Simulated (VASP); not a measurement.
# Y (Fm-3m) in VASP: further runs

Y is run at these levels: LDA, PBEsol+D4; tasks: single point.

All numbers are computed with VASP 6.6.1; they aren't measurements. Logs are shortened: lines on timing, memory, paths and dates and some standing lists are left out, and cuts for length are marked.

### Step 1. The cell of the first run

It takes space group Fm-3m (No. 225, cubic). Conventional cell: a = 5.104 Å, b = 5.104 Å, c = 5.104 Å, α = 90.00°, β = 90.00°, γ = 90.00°. Within 4.7 Å of Y (site symmetry m-3m) lie 12 Y at 3.61 Å.

This isn't the form of Y at room conditions, which is hcp.

### Step 2. Single point, LDA, collinear spin

File INCAR:

```
PREC = Accurate
ENCUT = 500
EDIFF = 1E-6
ISMEAR = -1
SIGMA = 0.1
LREAL = F
LASPH = T
NELM = 200
ALGO = Normal
ISIF = 2
LWAVE = F
LCHARG = T
ISPIN = 2
MAGMOM = 0.5
LORBIT = 11
LMAXMIX = 4
LELF = T
LVHAR = T
NBANDS = 16
GGA_COMPAT = F
```

File KPOINTS:

```
regular mesh
0
Gamma
  9 9 9
```

File POSCAR:

```
Y
1.0
    0.0000000000      2.5519910612      2.5519910612
    2.5519910612      0.0000000000      2.5519910612
    2.5519910612      2.5519910612      0.0000000000
Y
1
Direct
    0.0000000000      0.0000000000      0.0000000000
```

Potentials or basis: VASP PAW LDA potentials, release 64 (Y_sv).

On the command line:

```bash
cat potpaw_LDA.64/Y_sv/POTCAR > POTCAR
mpirun -np 1 vasp_std > vasp.out
```

OUTCAR:

```text
PREC = Accurate
   ENCUT = 500
   EDIFF = 1E-6
   ISMEAR = -1
   LREAL = F
   LASPH = T
   NELM = 200
   ISIF = 2
   ISPIN = 2
   LORBIT = 11

 ion  position               nearest neighbor table
   1  0.000  0.000  0.000-

  LATTYP: Found a face centered cubic cell.
 ALAT       =     5.1039821224

  Lattice vectors:

 A1 = (   0.0000000000,   2.5519910612,   2.5519910612)
 A2 = (   2.5519910612,   0.0000000000,   2.5519910612)
 A3 = (   2.5519910612,   2.5519910612,   0.0000000000)

Analysis of symmetry for initial positions (statically):
=====================================================================
 Subroutine PRICEL returns:
 Original cell was already a primitive cell.

 Routine SETGRP: Setting up the symmetry group for a
 face centered cubic supercell.

 Subroutine GETGRP returns: Found 48 space group operations
 (whereof 48 operations were pure point group operations)
 out of a pool of 48 trial point group operations.

The static configuration has the point symmetry O_h .

Analysis of symmetry for dynamics (positions and initial velocities):
=====================================================================
 Subroutine PRICEL returns:
 Original cell was already a primitive cell.

 Routine SETGRP: Setting up the symmetry group for a
 face centered cubic supercell.

 Subroutine GETGRP returns: Found 48 space group operations
 (whereof 48 operations were pure point group operations)
 out of a pool of 48 trial point group operations.

The dynamic configuration has the point symmetry O_h .

Analysis of structural, dynamic, and magnetic symmetry:
=====================================================================
 Subroutine PRICEL returns:
 Original cell was already a primitive cell.

 Routine SETGRP: Setting up the symmetry group for a
 face centered cubic supercell.

 Subroutine GETGRP returns: Found 48 space group operations
 (whereof 48 operations were pure point group operations)
 out of a pool of 48 trial point group operations.

The overall configuration has the point symmetry O_h .

 Subroutine INISYM returns: Found 48 space group operations
 (whereof 48 operations are pure point group operations),
 and found     1 'primitive' translations

----------------------------------------------------------------------------------------

                                     Primitive cell

  volume of cell :      33.2405

  direct lattice vectors                    reciprocal lattice vectors
     0.000000000  2.551991061  2.551991061    -0.195925451  0.195925451  0.195925451
     2.551991061  0.000000000  2.551991061     0.195925451 -0.195925451  0.195925451
     2.551991061  2.551991061  0.000000000     0.195925451  0.195925451 -0.195925451

  length of vectors
     3.609060370  3.609060370  3.609060370     0.339352836  0.339352836  0.339352836

  position of ions in fractional coordinates (direct lattice)
     0.000000000  0.000000000  0.000000000

  ion indices of the primitive-cell ions
   primitive index   ion index
                 1           1

----------------------------------------------------------------------------------------

 KPOINTS: regular mesh

Automatic generation of k-mesh.
 Grid dimensions read from file:
 generate k-points for:    9    9    9

 Generating k-lattice:

  Cartesian coordinates                     Fractional coordinates (reciprocal lattice)
    -0.021769495  0.021769495  0.021769495     0.111111111  0.000000000  0.000000000
     0.021769495 -0.021769495  0.021769495     0.000000000  0.111111111  0.000000000
     0.021769495  0.021769495 -0.021769495     0.000000000  0.000000000  0.111111111

  Length of vectors
     0.037705871  0.037705871  0.037705871

  Shift w.r.t. Gamma in fractional coordinates (k-lattice)
     0.000000000  0.000000000  0.000000000

 Subroutine IBZKPT returns following result:
 ===========================================

 Found     35 irreducible k-points:

 Following reciprocal coordinates:
            Coordinates               Weight
  0.000000  0.000000  0.000000      1.000000
  0.111111  0.000000  0.000000      8.000000
  0.222222  0.000000  0.000000      8.000000
  0.333333  0.000000  0.000000      8.000000
  0.444444  0.000000  0.000000      8.000000
  0.111111  0.111111  0.000000      6.000000
[... 16 lines left out ...]
 -0.333333  0.333333  0.000000     12.000000
  0.444444  0.444444  0.000000      6.000000
 [... further k-points ...]
   k-points           NKPTS =     35   k-points in BZ     NKDIM =     35   number of bands    NBANDS=     16
   number of dos      NEDOS =    301   number of ions     NIONS =      1
   total plane-waves  NPLWV =  21952
   dimension x,y,z NGX =    28 NGY =   28 NGZ =   28
   dimension x,y,z NGXF=    56 NGYF=   56 NGZF=   56
   ions per type =               1
   NGX,Y,Z   is equivalent  to a cutoff of  12.90, 12.90, 12.90 a.u.
   NGXF,Y,Z  is equivalent  to a cutoff of  25.80, 25.80, 25.80 a.u.
 SYSTEM =  unknown system
   PREC   = accura    normal or accurate (medium, high low for compatibility)
   ISTART =      0    job   : 0-new  1-cont  2-samecut
   ICHARG =      2    charge: 1-file 2-atom 10-const
   ISPIN  =      2    spin polarized calculation?
   LNONCOLLINEAR =      F non collinear calculations
   LSORBIT =      F    spin-orbit coupling
   LASPH  =      T    aspherical Exc in radial PAW
   ENCUT  =  500.0 eV  36.75 Ry    6.06 a.u.   6.58  6.58  6.58*2*pi/ulx,y,z
   NELM   =    200;   NELMIN=  2; NELMDL= -5     # of ELM steps
   EDIFF  = 0.1E-05   stopping-criterion for ELM
   LREAL  =      F    real-space projection
   EDIFFG = 0.1E-04   stopping-criterion for IOM
   NSW    =      0    number of steps for IOM
   IBRION =     -1    ionic relax: 0-MD 1-quasi-New 2-CG
   NFREE  =      0    steps in history (QN), initial steepest desc. (CG)
   ISIF   =      2    stress and relaxation
   ISYM   =      2    0-nonsym 1-usesym 2-fastsym
   POTIM  = 0.5000    time-step for ionic-motion
   TEBEG  =    0.0;   TEEND  =   0.0 temperature during run
   PSTRESS=    0.0 pullay stress
   NELECT =      11.0000    total number of electrons
   NUPDOWN=      -1.0000    fix difference up-down
   EMIN   =  10.00;   EMAX   =-10.00  energy-range for DOS
   EFERMI =   0.00;   METHOD = LEGACY
   ISMEAR =    -1;   SIGMA  =   0.10  broadening in eV -4-tet -1-fermi 0-gaus
   EFERMI_NEDOS =   21; number of points for ismear=-14 and -15
   IALGO  =     38    algorithm
   IMIX   =      4    mixing-type and parameters
     AMIX     =   0.40;   BMIX     =  1.00
     AMIX_MAG =   1.60;   BMIX_MAG =  1.00
  volume/ion in A,a.u.               =      33.24       224.32
  Fermi-wavevector in a.u.,A,eV,Ry     =   1.132357  2.139844 17.445821  1.282232
  Thomas-Fermi vector in A             =   2.269058
   LORBIT       =     11    0 simple, 1 ext, 2 COOP (PROOUT), +10 PAW based schemes
   GGA     = CA    functional components
   LHFCALC =     F    Hartree Fock is set to
   AEXX    =    0.0000 exact exchange contribution
   IVDW    =     0    specifies the selected vdW correction
   LEPSILON=     F    determine dielectric tensor
   LRPA    =     F    only Hartree local field effects (RPA)
 spin polarized calculation
  energy-cutoff  :      500.00
  volume of cell :       33.24
 maximum number of plane-waves:       869
   NGX = 13   NGY = 13   NGZ = 13

 number of electron      11.0000001 magnetization       0.0004521

 number of electron      11.0000001 magnetization      -0.0003566

 Free energy of the ion-electron system (eV)
  ---------------------------------------------------
  ext. energy  EPLUGINS =         0.00000000
  ---------------------------------------------------
  free energy    TOTEN  =        -6.90523898 eV

  energy without entropy =       -6.85024297  energy(sigma->0) =       -6.87774098

 E-fermi :   2.8359     XC(G=0):  -9.5922

 val. band max:        2.8355303786   @ k =  -0.4444   0.2222   0.1111
 cond. band min:       2.8629529241   @ k =  -0.3333   0.4444   0.2222
 fundamental gap:      0.0274225454
 Fermi energy:         2.8358899299

 spin component 1

 k-point     1 :       0.0000    0.0000    0.0000
  band No.  band energies     occupation
      1     -39.6812      1.00000
      2     -19.5126      1.00000
      3     -19.5126      1.00000
      4     -19.5126      1.00000
      5      -1.8884      1.00000
      6       4.5232      0.00000
[... 8 lines left out ...]
     15      17.8252      0.00000
     16      23.8976      0.00000

 k-point     2 :       0.1111    0.0000    0.0000
  band No.  band energies     occupation
      1     -39.6741      1.00000
      2     -19.5787      1.00000
      3     -19.5210      1.00000
      4     -19.5210      1.00000
      5      -1.5898      1.00000
      6       4.2172      0.00000
[... 8 lines left out ...]
     15      19.1649      0.00000
     16      21.2367      0.00000

 k-point     3 :       0.2222    0.0000    0.0000
  band No.  band energies     occupation
      1     -39.6560      1.00000
      2     -19.7423      1.00000
      3     -19.5423      1.00000
      4     -19.5423      1.00000
      5      -0.7883      1.00000
      6       3.6374      0.00033
[... 8 lines left out ...]
     15      17.7902      0.00000
     16      19.4637      0.00000
[... 362 lines left out ...]
 k-point    23 :      -0.3333    0.3333    0.0000
  band No.  band energies     occupation
      1     -39.6050      1.00000
      2     -19.8761      1.00000
      3     -19.8720      1.00000
      4     -19.6391      1.00000
      5       2.2361      0.99752
      6       2.3751      0.99012
[... 8 lines left out ...]
     15      19.0794      0.00000
     16      20.1289      0.00000

 k-point    24 :       0.4444    0.4444    0.0000
  band No.  band energies     occupation
      1     -39.6025      1.00000
      2     -20.0036      1.00000
      3     -19.6999      1.00000
      4     -19.6999      1.00000
      5       1.1053      1.00000
      6       2.0136      0.99973
[... 8 lines left out ...]
     15      19.1351      0.00000
     16      20.6065      0.00000

 [... further k-points ...]

 spin component 2

 k-point     1 :       0.0000    0.0000    0.0000
  band No.  band energies     occupation
      1     -39.6814      1.00000
      2     -19.5128      1.00000
      3     -19.5128      1.00000
      4     -19.5128      1.00000
      5      -1.8886      1.00000
      6       4.5229      0.00000
[... 8 lines left out ...]
     15      17.8251      0.00000
     16      23.8975      0.00000

 k-point     2 :       0.1111    0.0000    0.0000
  band No.  band energies     occupation
      1     -39.6743      1.00000
      2     -19.5790      1.00000
      3     -19.5213      1.00000
      4     -19.5213      1.00000
      5      -1.5900      1.00000
      6       4.2170      0.00000
[... 8 lines left out ...]
     15      19.1648      0.00000
     16      21.2365      0.00000

 k-point     3 :       0.2222    0.0000    0.0000
  band No.  band energies     occupation
      1     -39.6563      1.00000
      2     -19.7426      1.00000
      3     -19.5425      1.00000
      4     -19.5425      1.00000
      5      -0.7885      1.00000
      6       3.6372      0.00033
[... 8 lines left out ...]
     15      17.7901      0.00000
     16      19.4636      0.00000
[... 362 lines left out ...]
 k-point    23 :      -0.3333    0.3333    0.0000
  band No.  band energies     occupation
      1     -39.6052      1.00000
      2     -19.8763      1.00000
      3     -19.8722      1.00000
      4     -19.6393      1.00000
      5       2.2360      0.99753
      6       2.3750      0.99014
[... 8 lines left out ...]
     15      19.0793      0.00000
     16      20.1287      0.00000

 k-point    24 :       0.4444    0.4444    0.0000
  band No.  band energies     occupation
      1     -39.6027      1.00000
      2     -20.0038      1.00000
      3     -19.7001      1.00000
      4     -19.7001      1.00000
      5       1.1051      1.00000
      6       2.0134      0.99973
[... 8 lines left out ...]
     15      19.1351      0.00000
     16      20.6063      0.00000

 [... further k-points ...]

------------------------ aborting loop because EDIFF is reached ----------------------------------------

  FORCE on cell =-STRESS in cart. coord.  units (eV):
  Direction    XX          YY          ZZ          XY          YZ          ZX
  --------------------------------------------------------------------------------------
  -------------------------------------------------------------------------------------
  Total       -0.9161106     -0.9161106     -0.9161106      0.0000000      0.0000000      0.0000000
  in kB      -44.1561345    -44.1561345    -44.1561345      0.0000000      0.0000000      0.0000000
  external PRESSURE =     -44.1561345 kB  Pullay stress =       0.0000000 kB

 VOLUME and BASIS-vectors are now :
 -----------------------------------------------------------------------------
  energy-cutoff  :      500.00
  volume of cell :       33.24
      direct lattice vectors                 reciprocal lattice vectors
     0.000000000  2.551991061  2.551991061    -0.195925451  0.195925451  0.195925451
     2.551991061  0.000000000  2.551991061     0.195925451 -0.195925451  0.195925451
     2.551991061  2.551991061  0.000000000     0.195925451  0.195925451 -0.195925451

 POSITION                                       TOTAL-FORCE (eV/Angst)
 -----------------------------------------------------------------------------------
      0.00000      0.00000      0.00000         0.000000      0.000000      0.000000
 -----------------------------------------------------------------------------------
    total drift:                               -0.000000     -0.000000     -0.000000

  FREE ENERGIE OF THE ION-ELECTRON SYSTEM (eV)
  ---------------------------------------------------
  free  energy   TOTEN  =        -6.9052389840 eV

  energy  without entropy=       -6.8502429689  energy(sigma->0) =       -6.87774098

 total charge

# of ion       s       p       d       f       tot
--------------------------------------------------
    1        2.286   6.204   0.948   0.006   9.444

 magnetization (x)

# of ion       s       p       d       f       tot
--------------------------------------------------
    1       -0.000  -0.000  -0.000  -0.000  -0.000
```

It took 36 s on 1 thread of Intel Xeon Platinum 8259CL at 2.50GHz (Skylake/Cascade Lake), shared host; peak memory 0.17 GiB.

What came out:

* Free energy: -6.9052 eV
* Pressure: -4.4 GPa
* Net moment: 0.00 μB per cell
* Valence electrons inside the program's atomic spheres: Y 9.44

Caveat: the cell stands under tension.

### Step 3. Single point, PBEsol+D4, non-collinear spin, zero start, spin-orbit coupling (38.23 Å³/atom)

This run uses another cell than the first one, of 38.23 Å³/atom.

File INCAR:

```
SYSTEM = Y
PREC = Accurate
ENCUT = 500
EDIFF = 1E-6
ISMEAR = 1
SIGMA = 0.05
LREAL = .FALSE.
LASPH = .TRUE.
NELM = 200
ALGO = Normal
ISIF = 2
LWAVE = .FALSE.
LCHARG = .FALSE.
MAGMOM = 0 0 0
LORBIT = 11
LSORBIT = .TRUE.
GGA_COMPAT = .FALSE.
LORBMOM = .TRUE.
LMAXMIX = 4
GGA = PS
IVDW = 13
NBANDS = 22
```

File KPOINTS:

```
regular mesh
0
G
  7 7 7
  0 0 0
```

File POSCAR:

```
Y
1.0
    0.0000000000      2.6736943750      2.6736943750
    2.6736943750      0.0000000000      2.6736943750
    2.6736943750      2.6736943750      0.0000000000
Y
1
Direct
    0.0000000000      0.0000000000      0.0000000000
```

Potentials or basis: VASP PAW PBE potentials, release 64 (Y_sv).

On the command line:

```bash
cat potpaw_PBE.64/Y_sv/POTCAR > POTCAR
mpirun -np 1 vasp_ncl > vasp.out
```

Wall time 38 s (1 thread of AMD EPYC 7R13 (Zen 3), shared host); peak memory 0.22 GiB.

Results (log left out):

```
Free energy                                           : -6.7994 eV
Pressure                                              : -6.9 GPa
Net moment                                            : 0.00 μB per cell
Valence electrons inside the program's atomic spheres : Y 9.26
Dispersion energy per atom                            : -0.122 eV
```

Moments on the atoms (μB; x, y, z):
```
Y   0.00 0.00 0.00
```

Caveat: the cell stands under tension; the PAW data sets were made with another functional, which shifts forces and pressure a little.
